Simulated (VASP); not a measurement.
# Ag (R-3m) in VASP: notebook

Runs on Ag. Level: PBE. Tasks: single point.

Program: VASP 6.6.1. These are calculated values, not measurements. Logs are shortened: lines on timing, memory, paths and dates and some standing lists are left out, and cuts for length are marked.

### Step 1. The cell of the first run

It takes space group R-3m (No. 166, trigonal). The conventional cell has a = 2.993 Å, b = 2.993 Å, c = 21.973 Å, α = 90.00°, β = 90.00°, γ = 120.00°. Ag (site symmetry -3m) has 12 Ag at 2.99 Å within 3.9 Å. Ag (site symmetry 3m) has 12 Ag at 2.99 Å within 3.9 Å.

### Step 2. Single point, PBE (18.94 Å³/atom)

Input file INCAR:

```
SYSTEM = Ag
PREC = Accurate ; ENCUT = 520
EDIFF = 1E-6 ; ISMEAR = 0
SIGMA = 0.1 ; LREAL = .False.
LASPH = .True. ; NELM = 60
ALGO = Fast ; ISIF = 2
LWAVE = .False. ; LCHARG = .False.
GGA = PE ; NBANDS = 24
```

Input file KPOINTS:

```
Automatic mesh
0
Gamma
  18 18 18
  0 0 0
```

Input file POSCAR:

```
Ag
1.0
    1.4965719760      0.8640462332      7.3242054560
   -1.4965719760      0.8640462332      7.3242054560
    0.0000000000     -1.7280924665      7.3242054560
Ag
3
Direct
    0.0000000000      0.0000000000      0.0000000000
    0.7777073670      0.7777073670      0.7777073670
    0.2222926330      0.2222926330      0.2222926330
```

Potentials or basis: VASP PAW PBE potentials, release 64 (Ag).

Command:

```sh
$ cat potpaw_PBE.64/Ag/POTCAR > POTCAR
$ mpirun -np 1 vasp_std > vasp.out
```

OUTCAR:

```text
SYSTEM = Ag
   PREC = Accurate
   ENCUT = 520
   EDIFF = 1E-6
   ISMEAR = 0
   LREAL = .False.
   LASPH = .True.
   NELM = 60
   ISIF = 2
   GGA = PE

 ion  position               nearest neighbor table
   1  0.000  0.000  0.000-   2 2.99   2 2.99   3 2.99   3 2.99   2 2.99   3 2.99
   2  0.778  0.778  0.778-   1 2.99   1 2.99   1 2.99   3 2.99   3 2.99   3 2.99
   3  0.222  0.222  0.222-   1 2.99   1 2.99   1 2.99   2 2.99   2 2.99   2 2.99

  LATTYP: Found a trigonal (rhomboedric) cell.
 ALAT       =     7.5253099029
 COS(alpha) =     0.9209000090

  Lattice vectors:

 A1 = (   1.4965719760,   0.8640462332,   7.3242054560)
 A2 = (  -1.4965719760,   0.8640462332,   7.3242054560)
 A3 = (   0.0000000000,  -1.7280924665,   7.3242054560)

Analysis of symmetry for initial positions (statically):
=====================================================================
 Subroutine PRICEL returns:
 Original cell was already a primitive cell.

 Routine SETGRP: Setting up the symmetry group for a
 trigonal (rhombohedral) supercell.

 Subroutine GETGRP returns: Found 12 space group operations
 (whereof 12 operations were pure point group operations)
 out of a pool of 12 trial point group operations.

The static configuration has the point symmetry D_3d.

Analysis of symmetry for dynamics (positions and initial velocities):
=====================================================================
 Subroutine PRICEL returns:
 Original cell was already a primitive cell.

 Routine SETGRP: Setting up the symmetry group for a
 trigonal (rhombohedral) supercell.

 Subroutine GETGRP returns: Found 12 space group operations
 (whereof 12 operations were pure point group operations)
 out of a pool of 12 trial point group operations.

The dynamic configuration has the point symmetry D_3d.

 Subroutine INISYM returns: Found 12 space group operations
 (whereof 12 operations are pure point group operations),
 and found     1 'primitive' translations

----------------------------------------------------------------------------------------

                                     Primitive cell

  volume of cell :      56.8259

  direct lattice vectors                    reciprocal lattice vectors
     1.496571976  0.864046233  7.324205456     0.334096861  0.192890913  0.045511194
    -1.496571976  0.864046233  7.324205456    -0.334096861  0.192890913  0.045511194
     0.000000000 -1.728092466  7.324205456     0.000000000 -0.385781826  0.045511194

  length of vectors
     7.525309903  7.525309903  7.525309903     0.388457058  0.388457058  0.388457058

  position of ions in fractional coordinates (direct lattice)
     0.000000000  0.000000000  0.000000000
     0.777707367  0.777707367  0.777707367
     0.222292633  0.222292633  0.222292633

  ion indices of the primitive-cell ions
   primitive index   ion index
                 1           1
                 2           2
                 3           3

----------------------------------------------------------------------------------------

 KPOINTS: Automatic mesh

Automatic generation of k-mesh.
 Grid dimensions read from file:
 generate k-points for:   18   18   18

 Generating k-lattice:

  Cartesian coordinates                     Fractional coordinates (reciprocal lattice)
     0.018560937  0.010716162  0.002528400     0.055555556  0.000000000  0.000000000
    -0.018560937  0.010716162  0.002528400     0.000000000  0.055555556  0.000000000
     0.000000000 -0.021432324  0.002528400    -0.000000000 -0.000000000  0.055555556

  Length of vectors
     0.021580948  0.021580948  0.021580948

  Shift w.r.t. Gamma in fractional coordinates (k-lattice)
     0.000000000  0.000000000  0.000000000

 Subroutine IBZKPT returns following result:
 ===========================================

 Found    580 irreducible k-points:

 Following reciprocal coordinates:
            Coordinates               Weight
  0.000000  0.000000  0.000000      1.000000
  0.055556 -0.000000 -0.000000      6.000000
  0.111111 -0.000000 -0.000000      6.000000
  0.166667  0.000000 -0.000000      6.000000
  0.222222  0.000000  0.000000      6.000000
  0.277778 -0.000000 -0.000000      6.000000
[... 16 lines left out ...]
 -0.277778  0.055556  0.000000     12.000000
 -0.222222  0.055556 -0.000000     12.000000
 [... further k-points ...]
   k-points           NKPTS =    580   k-points in BZ     NKDIM =    580   number of bands    NBANDS=     24
   number of dos      NEDOS =    301   number of ions     NIONS =      3
   total plane-waves  NPLWV = 175616
   dimension x,y,z NGX =    56 NGY =   56 NGZ =   56
   dimension x,y,z NGXF=   112 NGYF=  112 NGZF=  112
   ions per type =               3
   NGX,Y,Z   is equivalent  to a cutoff of  12.37, 12.37, 12.37 a.u.
   NGXF,Y,Z  is equivalent  to a cutoff of  24.74, 24.74, 24.74 a.u.
 SYSTEM =  Ag
   PREC   = accura    normal or accurate (medium, high low for compatibility)
   ISTART =      0    job   : 0-new  1-cont  2-samecut
   ICHARG =      2    charge: 1-file 2-atom 10-const
   ISPIN  =      1    spin polarized calculation?
   LNONCOLLINEAR =      F non collinear calculations
   LSORBIT =      F    spin-orbit coupling
   LASPH  =      T    aspherical Exc in radial PAW
   ENCUT  =  520.0 eV  38.22 Ry    6.18 a.u.  13.99 13.99 13.99*2*pi/ulx,y,z
   NELM   =     60;   NELMIN=  2; NELMDL= -5     # of ELM steps
   EDIFF  = 0.1E-05   stopping-criterion for ELM
   LREAL  =      F    real-space projection
   EDIFFG = 0.1E-04   stopping-criterion for IOM
   NSW    =      0    number of steps for IOM
   IBRION =     -1    ionic relax: 0-MD 1-quasi-New 2-CG
   NFREE  =      0    steps in history (QN), initial steepest desc. (CG)
   ISIF   =      2    stress and relaxation
   ISYM   =      2    0-nonsym 1-usesym 2-fastsym
   POTIM  = 0.5000    time-step for ionic-motion
   TEBEG  =    0.0;   TEEND  =   0.0 temperature during run
   PSTRESS=    0.0 pullay stress
   NELECT =      33.0000    total number of electrons
   NUPDOWN=      -1.0000    fix difference up-down
   EMIN   =  10.00;   EMAX   =-10.00  energy-range for DOS
   EFERMI =   0.00;   METHOD = LEGACY
   ISMEAR =     0;   SIGMA  =   0.10  broadening in eV -4-tet -1-fermi 0-gaus
   EFERMI_NEDOS =   21; number of points for ismear=-14 and -15
   IALGO  =     68    algorithm
   IMIX   =      4    mixing-type and parameters
     AMIX     =   0.40;   BMIX     =  1.00
     AMIX_MAG =   1.60;   BMIX_MAG =  1.00
  volume/ion in A,a.u.               =      18.94       127.83
  Fermi-wavevector in a.u.,A,eV,Ry     =   1.365832  2.581049 25.381637  1.865498
  Thomas-Fermi vector in A             =   2.492026
   LORBIT       =      0    0 simple, 1 ext, 2 COOP (PROOUT), +10 PAW based schemes
   GGA     = PE    functional components
   LHFCALC =     F    Hartree Fock is set to
   AEXX    =    0.0000 exact exchange contribution
   IVDW    =     0    specifies the selected vdW correction
   LEPSILON=     F    determine dielectric tensor
   LRPA    =     F    only Hartree local field effects (RPA)
 non-spin polarized calculation
 RMM-DIIS sequential band-by-band and
 Gauss-broadening in eV      SIGMA  =   0.10
  energy-cutoff  :      520.00
  volume of cell :       56.83
 maximum number of plane-waves:      1567
   NGX = 27   NGY = 27   NGZ = 27

 number of electron      33.0000001 magnetization

 Free energy of the ion-electron system (eV)
  ---------------------------------------------------
  ext. energy  EPLUGINS =         0.00000000
  ---------------------------------------------------
  free energy    TOTEN  =        -8.10093291 eV

  energy without entropy =       -8.09669845  energy(sigma->0) =       -8.09881568

 E-fermi :   7.0718     XC(G=0): -11.5919

 val. band max:        7.0682849241   @ k =   0.5000   0.5000   0.0556
 cond. band min:       7.0771533494   @ k =   0.2778   0.1111   0.0000
 fundamental gap:      0.0088684253
 Fermi energy:         7.0718030965

 k-point     1 :       0.0000    0.0000    0.0000
  band No.  band energies     occupation
      1       0.0244      2.00000
      2       1.3784      2.00000
      3       1.3837      2.00000
      4       2.5888      2.00000
      5       2.5888      2.00000
      6       2.5997      2.00000
[... 16 lines left out ...]
     23      23.7260      0.00000
     24      24.4679      0.00000

 k-point     2 :       0.0556   -0.0000   -0.0000
  band No.  band energies     occupation
      1       0.1044      2.00000
      2       1.4310      2.00000
      3       1.4389      2.00000
      4       2.5624      2.00000
      5       2.5696      2.00000
      6       2.6217      2.00000
[... 16 lines left out ...]
     23      23.3065      0.00000
     24      23.7924      0.00000

 k-point     3 :       0.1111   -0.0000   -0.0000
  band No.  band energies     occupation
      1       0.3377      2.00000
      2       1.5760      2.00000
      3       1.5886      2.00000
      4       2.4789      2.00000
      5       2.5019      2.00000
      6       2.6674      2.00000
[... 16 lines left out ...]
     23      22.8410      0.00000
     24      22.8855      0.00000

 k-point     4 :       0.1667    0.0000   -0.0000
  band No.  band energies     occupation
      1       0.6977      2.00000
      2       1.7632      2.00000
      3       1.7692      2.00000
      4       2.3350      2.00000
      5       2.4255      2.00000
      6       2.5453      2.00000
[... 16 lines left out ...]
     23      21.7989      0.00000
     24      22.5243      0.00000

 k-point     5 :       0.2222    0.0000    0.0000
  band No.  band energies     occupation
      1       1.1102      2.00000
      2       1.8331      2.00000
      3       1.8848      2.00000
      4       2.1479      2.00000
      5       2.3310      2.00000
      6       2.5071      2.00000
[... 16 lines left out ...]
     23      20.8349      0.00000
     24      21.1088      0.00000

 k-point     6 :       0.2778   -0.0000   -0.0000
  band No.  band energies     occupation
      1       1.4042      2.00000
      2       1.7549      2.00000
      3       1.8363      2.00000
      4       1.9942      2.00000
      5       2.1875      2.00000
      6       2.6346      2.00000
[... 16 lines left out ...]
     23      19.3999      0.00000
     24      19.9857      0.00000
[... 379 lines left out ...]
 k-point    21 :      -0.3889    0.0556    0.0000
  band No.  band energies     occupation
      1       1.3575      2.00000
      2       1.5593      2.00000
      3       1.6310      2.00000
      4       1.7909      2.00000
      5       1.8993      2.00000
      6       2.6062      2.00000
[... 16 lines left out ...]
     23      17.8614      0.00000
     24      18.3461      0.00000

 k-point    22 :      -0.3333    0.0556    0.0000
  band No.  band energies     occupation
      1       1.4470      2.00000
      2       1.6303      2.00000
      3       1.7226      2.00000
      4       1.8586      2.00000
      5       1.9866      2.00000
      6       2.6497      2.00000
[... 16 lines left out ...]
     23      18.1577      0.00000
     24      18.4532      0.00000

 k-point    23 :      -0.2778    0.0556    0.0000
  band No.  band energies     occupation
      1       1.5043      2.00000
      2       1.7371      2.00000
      3       1.8114      2.00000
      4       1.9643      2.00000
      5       2.0980      2.00000
      6       2.6637      2.00000
[... 16 lines left out ...]
     23      18.6801      0.00000
     24      18.9464      0.00000

 k-point    24 :      -0.2222    0.0556   -0.0000
  band No.  band energies     occupation
      1       1.3381      2.00000
      2       1.8440      2.00000
      3       1.9121      2.00000
      4       2.0913      2.00000
      5       2.2254      2.00000
      6       2.5024      2.00000
[... 16 lines left out ...]
     23      19.4757      0.00000
     24      20.2312      0.00000

 [... further k-points ...]
[... 5 lines left out ...]
  --------------------------------------------------------------------------------------
  -------------------------------------------------------------------------------------
  Total       -1.5882257     -1.5882257     -1.5819779      0.0000000      0.0000000      0.0000000
  in kB      -44.7792125    -44.7792125    -44.6030592      0.0000000      0.0000000      0.0000000
  external PRESSURE =     -44.7204947 kB  Pullay stress =       0.0000000 kB

 VOLUME and BASIS-vectors are now :
 -----------------------------------------------------------------------------
  energy-cutoff  :      520.00
  volume of cell :       56.83
      direct lattice vectors                 reciprocal lattice vectors
     1.496571976  0.864046233  7.324205456     0.334096861  0.192890913  0.045511194
    -1.496571976  0.864046233  7.324205456    -0.334096861  0.192890913  0.045511194
     0.000000000 -1.728092466  7.324205456     0.000000000 -0.385781826  0.045511194

 POSITION                                       TOTAL-FORCE (eV/Angst)
 -----------------------------------------------------------------------------------
      0.00000      0.00000      0.00000         0.000000      0.000000      0.000000
      0.00000     -0.00000     17.08827         0.000000      0.000000     -0.000347
      0.00000     -0.00000      4.88435         0.000000     -0.000000      0.000347
 -----------------------------------------------------------------------------------
    total drift:                                0.000000      0.000000      0.000000

  FREE ENERGIE OF THE ION-ELECTRON SYSTEM (eV)
  ---------------------------------------------------
  free  energy   TOTEN  =        -8.1009329087 eV

  energy  without entropy=       -8.0966984547  energy(sigma->0) =       -8.09881568
```

Run time: 50 min. Hardware: 1 thread of Intel Xeon Platinum 8259CL at 2.50GHz (Skylake/Cascade Lake), shared host; peak memory 0.87 GiB.

Results:

* Free energy: -8.1009 eV
* Pressure: -4.5 GPa
* Band gap on the k mesh: zero (an odd number of electrons rules out a gap without spin polarisation)

Levels at points of the mesh, in eV from the Fermi level:
```
           k point  band 14  band 15  band 16  band 17  band 18  band 19  band 20  band 21
(0.00, 0.00, 0.00)    -3.25    -3.15    -3.15    -3.01    -3.00     7.31     7.33    15.22
(0.50, 0.00, 0.00)    -2.87    -2.86     0.04     1.14     1.25     4.36     4.66     5.72
(0.50, 0.50, 0.00)    -2.87    -2.83     0.41     0.52     1.37     3.55     5.53     7.53
(0.50, 0.50, 0.50)    -3.52    -3.52    -3.02    -3.02    -0.13     3.05    13.40    13.44
```

Caveat: the cell stands under tension.

### Step 3. Single point, PBE (19.66 Å³/atom)

This run uses another cell than the first one, of 19.66 Å³/atom.

Input file INCAR:

```
PREC = Accurate ; ENCUT = 520
EDIFF = 1E-6 ; ISMEAR = 0
SIGMA = 0.1 ; LREAL = F
LASPH = T ; NELM = 100
ALGO = Fast ; ISIF = 2
LWAVE = F ; LCHARG = F
GGA = PE ; NBANDS = 24
```

Input file KPOINTS:

```
regular mesh
0
Gamma
  18 18 18
```

Input file POSCAR:

```
Ag
1.0
    1.5151648334      0.8747808244      7.4151986789
   -1.5151648334      0.8747808244      7.4151986789
    0.0000000000     -1.7495616489      7.4151986789
Ag
3
Direct
    0.0000000000      0.0000000000      0.0000000000
    0.7777073670      0.7777073670      0.7777073670
    0.2222926330      0.2222926330      0.2222926330
```

Potentials or basis: VASP PAW PBE potentials, release 64 (Ag).

Command:

```sh
$ cat potpaw_PBE.64/Ag/POTCAR > POTCAR
$ mpirun -np 1 vasp_std > vasp.out
```

Wall time 60 min (1 thread of Intel Xeon Platinum 8259CL at 2.50GHz (Skylake/Cascade Lake), shared host); peak memory 0.95 GiB.

Results (log left out):

```
Free energy            : -8.0267 eV
Pressure               : -6.5 GPa
Band gap on the k mesh : zero (an odd number of electrons rules out a gap without spin polarisation)
```

Levels at points of the mesh, in eV from the Fermi level:
| k point | band 14 | band 15 | band 16 | band 17 | band 18 | band 19 | band 20 | band 21 |
| --- | --- | --- | --- | --- | --- | --- | --- | --- |
| (0.00, 0.00, 0.00) | -3.23 | -3.14 | -3.14 | -2.91 | -2.90 | 7.09 | 7.11 | 15.09 |
| (0.50, 0.00, 0.00) | -2.87 | -2.86 | 0.08 | 1.08 | 1.27 | 4.16 | 4.51 | 5.52 |
| (0.50, 0.50, 0.00) | -2.87 | -2.84 | 0.47 | 0.53 | 1.30 | 3.37 | 5.37 | 7.25 |
| (0.50, 0.50, 0.50) | -3.48 | -3.48 | -3.01 | -3.01 | -0.05 | 2.86 | 13.12 | 13.15 |

Caveat: the cell stands under tension.
